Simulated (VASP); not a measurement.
# PtS2 in VASP: single point with HSE06

Aim: the single point of PtS2 with HSE06.

Everything below comes from runs of VASP 6.6.1. Logs are shortened: lines on timing, memory, paths and dates and some standing lists are left out, and cuts for length are marked.

## Step 1: The cell of the first run

The cell holds a slab with vacuum, 3 atoms: a = 3.573 Å, b = 3.547 Å, c = 29.685 Å, α = 90.00°, β = 90.00°, γ = 120.25°.

## Step 2: Single point, HSE06 (uniaxial x strain +1.0%)

Input file POSCAR:

```
PtS2
1.0
    3.5733832589      0.0000000000      0.0000000000
   -1.7866916295      3.0640006729      0.0000000000
    0.0000000000      0.0000000000     29.6849614792
Pt S
1 2
Direct
    0.0000000000      0.0000000000      0.3031838194
    0.3343370577      0.6686741154      0.3446240189
    0.6656629423      0.3313258846      0.2617436199
```

Input file INCAR.step1:

```
PREC = Accurate
ENCUT = 400
EDIFF = 1E-5
ISMEAR = 0
SIGMA = 0.01
LREAL = False
LASPH = True
NELM = 120
ALGO = Normal
ISIF = 2
LWAVE = True
LCHARG = False
LDIPOL = True
IDIPOL = 3
DIPOL = 0.5 0.5 0.303
NBANDS = 18
GGA = PE
GGA_COMPAT = False
NELMDL = -8
```

Input file INCAR.step2:

```
PREC = Accurate
ENCUT = 400
EDIFF = 1E-6
ISMEAR = 0
SIGMA = 0.01
LREAL = False
LASPH = True
NELM = 120
ALGO = Normal
ISIF = 2
LWAVE = False
LCHARG = False
LDIPOL = True
IDIPOL = 3
DIPOL = 0.5 0.5 0.303
GGA = PE
LHFCALC = True
HFSCREEN = 0.2079
PRECFOCK = Normal
NBANDS = 18
ISTART = 1
GGA_COMPAT = False
```

Input file KPOINTS:

```
Automatic mesh
0
Gamma
  6 6 1
```

Potentials or basis: VASP PAW PBE potentials, release 64 (Pt, S).

Command:

```
cat potpaw_PBE.64/Pt/POTCAR potpaw_PBE.64/S/POTCAR > POTCAR
cp INCAR.step1 INCAR
mpirun -np 1 vasp_std > vasp.out
cp INCAR.step2 INCAR
mpirun -np 1 vasp_std > vasp.out
```

OUTCAR:

```text
PREC = Accurate
   ENCUT = 400
   EDIFF = 1E-6
   ISMEAR = 0
   LREAL = False
   LASPH = True
   NELM = 120
   ISIF = 2
   GGA = PE
   LHFCALC = True
   HFSCREEN = 0.2079
   PRECFOCK = Normal
   ISTART = 1

 ion  position               nearest neighbor table
   1  0.000  0.000  0.303-   3 2.39   2 2.39   3 2.40   2 2.40   3 2.40   2 2.40
   2  0.334  0.669  0.345-   1 2.39   1 2.40   1 2.40
   3  0.666  0.331  0.262-   1 2.39   1 2.40   1 2.40

  Warning from LATTYP: Monoclinic adjustment (A1->A3, A2->A1, A3->A2)!
  LATTYP: Found a base centered orthorhombic cell.
 ALAT       =     3.5733832589
 B/A-ratio  =     1.7149017897
 C/A-ratio  =     8.3072425566

  Lattice vectors:

 A1 = (   1.7866916295,  -3.0640006729,   0.0000000000)
 A2 = (   1.7866916294,   3.0640006729,   0.0000000000)
 A3 = (   0.0000000000,   0.0000000000,  29.6849614792)

Analysis of symmetry for initial positions (statically):
=====================================================================
 Subroutine PRICEL returns:
 Original cell was already a primitive cell.

 Routine SETGRP: Setting up the symmetry group for a
 base centered orthorhombic supercell.

 Subroutine GETGRP returns: Found  4 space group operations
 (whereof  2 operations were pure point group operations)
 out of a pool of  8 trial point group operations.

The static configuration has the point symmetry C_1h.
 The point group associated with its full space group is C_2h.

Analysis of symmetry for dynamics (positions and initial velocities):
=====================================================================
 Subroutine PRICEL returns:
 Original cell was already a primitive cell.

 Routine SETGRP: Setting up the symmetry group for a
 base centered orthorhombic supercell.

 Subroutine GETGRP returns: Found  4 space group operations
 (whereof  2 operations were pure point group operations)
 out of a pool of  8 trial point group operations.

The dynamic configuration has the point symmetry C_1h.
 The point group associated with its full space group is C_2h.

 Subroutine INISYM returns: Found  4 space group operations
 (whereof  2 operations are pure point group operations),
 and found     1 'primitive' translations

----------------------------------------------------------------------------------------

                                     Primitive cell

  volume of cell :     325.0162

  direct lattice vectors                    reciprocal lattice vectors
     3.573383259  0.000000000  0.000000000     0.279846836  0.163185343  0.000000000
    -1.786691629  3.064000673  0.000000000     0.000000000  0.326370686  0.000000000
     0.000000000  0.000000000 29.684961479     0.000000000  0.000000000  0.033687091

  length of vectors
     3.573383259  3.546881321 29.684961479     0.323950163  0.326370686  0.033687091

  position of ions in fractional coordinates (direct lattice)
     0.000000000  0.000000000  0.303183819
     0.334337058  0.668674115  0.344624019
     0.665662942  0.331325885  0.261743620

  ion indices of the primitive-cell ions
   primitive index   ion index
                 1           1
                 2           2
                 3           3

----------------------------------------------------------------------------------------

 KPOINTS: Automatic mesh

Automatic generation of k-mesh.
 Grid dimensions read from file:
 generate k-points for:    6    6    1

 Generating k-lattice:

  Cartesian coordinates                     Fractional coordinates (reciprocal lattice)
     0.046641139  0.027197557  0.000000000     0.166666667  0.000000000  0.000000000
     0.000000000  0.054395114  0.000000000     0.000000000  0.166666667  0.000000000
     0.000000000  0.000000000  0.033687091     0.000000000  0.000000000  1.000000000

  Length of vectors
     0.053991694  0.054395114  0.033687091

  Shift w.r.t. Gamma in fractional coordinates (k-lattice)
     0.000000000  0.000000000  0.000000000

 Subroutine IBZKPT returns following result:
 ===========================================

 Found     13 irreducible k-points:

 Following reciprocal coordinates:
            Coordinates               Weight
  0.000000  0.000000  0.000000      1.000000
  0.166667  0.000000  0.000000      4.000000
  0.333333  0.000000  0.000000      4.000000
  0.500000  0.000000  0.000000      2.000000
  0.000000  0.166667  0.000000      2.000000
  0.166667  0.166667  0.000000      4.000000
  0.333333  0.166667  0.000000      4.000000
  0.500000  0.166667  0.000000      4.000000
 -0.333333  0.166667  0.000000      2.000000
  0.000000  0.333333  0.000000      2.000000
  0.166667  0.333333  0.000000      4.000000
  0.333333  0.333333  0.000000      2.000000
  0.000000  0.500000  0.000000      1.000000
   k-points           NKPTS =     13   k-points in BZ     NKDIM =     36   number of bands    NBANDS=     18
   number of dos      NEDOS =    301   number of ions     NIONS =      3
   total plane-waves  NPLWV = 112896
   dimension x,y,z NGX =    24 NGY =   24 NGZ =  196
   dimension x,y,z NGXF=    48 NGYF=   48 NGZF=  392
   ions per type =               1   2
   NGX,Y,Z   is equivalent  to a cutoff of  11.17, 11.25, 10.98 a.u.
   NGXF,Y,Z  is equivalent  to a cutoff of  22.33, 22.50, 21.95 a.u.
 SYSTEM =  unknown system
   PREC   = accura    normal or accurate (medium, high low for compatibility)
   ISTART =      1    job   : 0-new  1-cont  2-samecut
   ICHARG =      0    charge: 1-file 2-atom 10-const
   ISPIN  =      1    spin polarized calculation?
   LNONCOLLINEAR =      F non collinear calculations
   LSORBIT =      F    spin-orbit coupling
   LASPH  =      T    aspherical Exc in radial PAW
   ENCUT  =  400.0 eV  29.40 Ry    5.42 a.u.   5.83  5.78 48.41*2*pi/ulx,y,z
   NELM   =    120;   NELMIN=  2; NELMDL=  0     # of ELM steps
   EDIFF  = 0.1E-05   stopping-criterion for ELM
   LREAL  =      F    real-space projection
   EDIFFG = 0.1E-04   stopping-criterion for IOM
   NSW    =      0    number of steps for IOM
   IBRION =     -1    ionic relax: 0-MD 1-quasi-New 2-CG
   NFREE  =      0    steps in history (QN), initial steepest desc. (CG)
   ISIF   =      2    stress and relaxation
   ISYM   =      3    0-nonsym 1-usesym 2-fastsym
   POTIM  = 0.5000    time-step for ionic-motion
   TEBEG  =    0.0;   TEEND  =   0.0 temperature during run
   PSTRESS=    0.0 pullay stress
   NELECT =      22.0000    total number of electrons
   NUPDOWN=      -1.0000    fix difference up-down
   EMIN   =  10.00;   EMAX   =-10.00  energy-range for DOS
   EFERMI =   0.00;   METHOD = LEGACY
   ISMEAR =     0;   SIGMA  =   0.01  broadening in eV -4-tet -1-fermi 0-gaus
   EFERMI_NEDOS =   21; number of points for ismear=-14 and -15
   IALGO  =     38    algorithm
   IMIX   =      1    mixing-type and parameters
     AMIX     =   0.40;   BMIX     =  1.00
     AMIX_MAG =   1.60;   BMIX_MAG =  1.00
  volume/ion in A,a.u.               =     108.34       731.11
  Fermi-wavevector in a.u.,A,eV,Ry     =   0.667187  1.260800  6.056472  0.445138
  Thomas-Fermi vector in A             =   1.741717
   LORBIT       =      0    0 simple, 1 ext, 2 COOP (PROOUT), +10 PAW based schemes
   GGA     = PE    functional components
   LHFCALC =     T    Hartree Fock is set to
   PRECFOCK=normal    Normal, Fast or Accurate (Low or Medium for compatibility)
   ENCUT4O =  -1.0   cutoff for four orbital integrals eV
   NKREDX  =     1    reduce k-point grid by
   NKREDY  =     1    reduce k-point grid by
   NKREDZ  =     1    reduce k-point grid by
   AEXX    =    0.2500 exact exchange contribution
   HFSCREEN=    0.2079 screening length (either q_TF or 0.3 A-1)
   HFSCREENC=   0.2079 screening length for correlation (either q_TF or 0.3 A-1)
   ENCUTFOCK=  -1.0 apply spherical cutoff to Coloumb kernel
   IVDW    =     0    specifies the selected vdW correction
   LEPSILON=     F    determine dielectric tensor
   LRPA    =     F    only Hartree local field effects (RPA)
 non-spin polarized calculation
 Gauss-broadening in eV      SIGMA  =   0.01
  energy-cutoff  :      400.00
  volume of cell :      325.02
 maximum number of plane-waves:      5936
  NGX = 18; NGY = 18; NGZ =150

 number of electron      21.9999993 magnetization

 dipolmoment           0.000000      0.000000     -0.000019 electrons x Angstroem

 Free energy of the ion-electron system (eV)
  ---------------------------------------------------
  ext. energy  EPLUGINS =         0.00000000
  ---------------------------------------------------
  free energy    TOTEN  =       -18.68650871 eV

  energy without entropy =      -18.68650871  energy(sigma->0) =      -18.68650871

 E-fermi :  -4.8925     XC(G=0):  -1.8169

 val. band max:       -4.9503760074   @ k =   0.1667   0.1667   0.0000
 cond. band min:      -2.0623014167   @ k =   0.1667   0.0000   0.0000
 fundamental gap:      2.8880745907
 Fermi energy:        -4.8924688088

 k-point     1 :       0.0000    0.0000    0.0000
  band No.  band energies     occupation
      1     -20.3277      2.00000
      2     -17.8890      2.00000
      3     -11.0361      2.00000
      4     -10.9980      2.00000
      5     -10.8707      2.00000
      6      -8.4997      2.00000
[... 10 lines left out ...]
     17       2.2244      0.00000
     18       2.5686      0.00000

 k-point     2 :       0.1667    0.0000    0.0000
  band No.  band energies     occupation
      1     -19.9615      2.00000
      2     -17.9739      2.00000
      3     -11.0033      2.00000
      4     -10.7666      2.00000
      5     -10.5380      2.00000
      6      -8.9460      2.00000
[... 10 lines left out ...]
     17       2.9420      0.00000
     18       3.1733      0.00000

 k-point     3 :       0.3333    0.0000    0.0000
  band No.  band energies     occupation
      1     -19.0820      2.00000
      2     -18.1382      2.00000
      3     -11.2091      2.00000
      4     -10.3960      2.00000
      5     -10.0218      2.00000
      6      -9.5220      2.00000
[... 181 lines left out ...]
 k-point    12 :       0.3333    0.3333    0.0000
  band No.  band energies     occupation
      1     -18.2517      2.00000
      2     -18.2174      2.00000
      3     -10.7530      2.00000
      4     -10.6646      2.00000
      5     -10.6592      2.00000
      6      -8.8170      2.00000
[... 10 lines left out ...]
     17       5.5741      0.00000
     18       5.7197      0.00000

 k-point    13 :       0.0000    0.5000    0.0000
  band No.  band energies     occupation
      1     -18.5667      2.00000
      2     -18.1193      2.00000
      3     -11.9521      2.00000
      4     -10.3891      2.00000
      5      -9.5421      2.00000
      6      -9.0227      2.00000
[... 10 lines left out ...]
     17       5.1498      0.00000
     18       5.6532      0.00000

------------------------ aborting loop because EDIFF is reached ----------------------------------------

 vacuum level on the upper side and lower side of the slab       (xc-potential included)        -0.019        -0.019

  FORCE on cell =-STRESS in cart. coord.  units (eV):
  Direction    XX          YY          ZZ          XY          YZ          ZX
  --------------------------------------------------------------------------------------
  -------------------------------------------------------------------------------------
  Total       -1.6951321     -1.1871179     -0.8466232      0.0000000      0.0013542     -0.0000000
  in kB       -8.3562071     -5.8519350     -4.1734554      0.0000000      0.0066754     -0.0000000
  external PRESSURE =      -6.1271992 kB  Pullay stress =       0.0000000 kB

 VOLUME and BASIS-vectors are now :
 -----------------------------------------------------------------------------
  energy-cutoff  :      400.00
  volume of cell :      325.02
      direct lattice vectors                 reciprocal lattice vectors
     3.573383259  0.000000000  0.000000000     0.279846836  0.163185343  0.000000000
    -1.786691629  3.064000673  0.000000000     0.000000000  0.326370686  0.000000000
     0.000000000  0.000000000 29.684961479     0.000000000  0.000000000  0.033687091

 POSITION                                       TOTAL-FORCE (eV/Angst)
 -----------------------------------------------------------------------------------
      0.00000      0.00000      9.00000         0.000000      0.000000      0.000000
     -0.00000      2.04882     10.23015        -0.000000      0.000760     -0.331112
      1.78669      1.01518      7.76985         0.000000     -0.000760      0.331112
 -----------------------------------------------------------------------------------
    total drift:                               -0.000000     -0.000007     -0.000456

  FREE ENERGIE OF THE ION-ELECTRON SYSTEM (eV)
  ---------------------------------------------------
  free  energy   TOTEN  =       -18.6865087144 eV

  energy  without entropy=      -18.6865087144  energy(sigma->0) =      -18.68650871

 vacuum level on the upper side and lower side of the slab         2.045         2.044
```

It took 34 min on 1 thread of Intel Xeon 8259CL, shared host; peak memory 0.47 GiB.

What came out:

* Free energy: -18.6865 eV
* Largest force: 0.331 eV/Å
* Band gap on the k mesh: 2.89 eV (least direct gap 2.97 eV)

Forces on the atoms (eV/Å):
```
Pt   0.000  0.000  0.000
S    0.000  0.001 -0.331
S    0.000 -0.001  0.331
```

Levels at points of the mesh, in eV from the valence-band top:
```
           k point  band 7  band 8  band 9  band 10  band 11  band 12  band 13  band 14  band 15  band 16
(0.00, 0.00, 0.00)   -3.50   -1.15   -0.58    -0.16    -0.09     4.15     4.16     6.36     6.68     7.10
(0.50, 0.00, 0.00)   -2.89   -2.70   -2.07    -2.06    -1.47     3.79     3.97     6.70     7.91     9.45
(0.00, 0.50, 0.00)   -2.88   -2.70   -2.15    -2.04    -1.42     3.83     3.95     6.64     7.83     9.47
```

Caveat: the cell differs from its parent crystal (uniaxial x strain +1.0%); the PAW data sets were made with another functional, which shifts forces and pressure a little; spin-orbit coupling is left out, which moves the levels of the heavy elements.
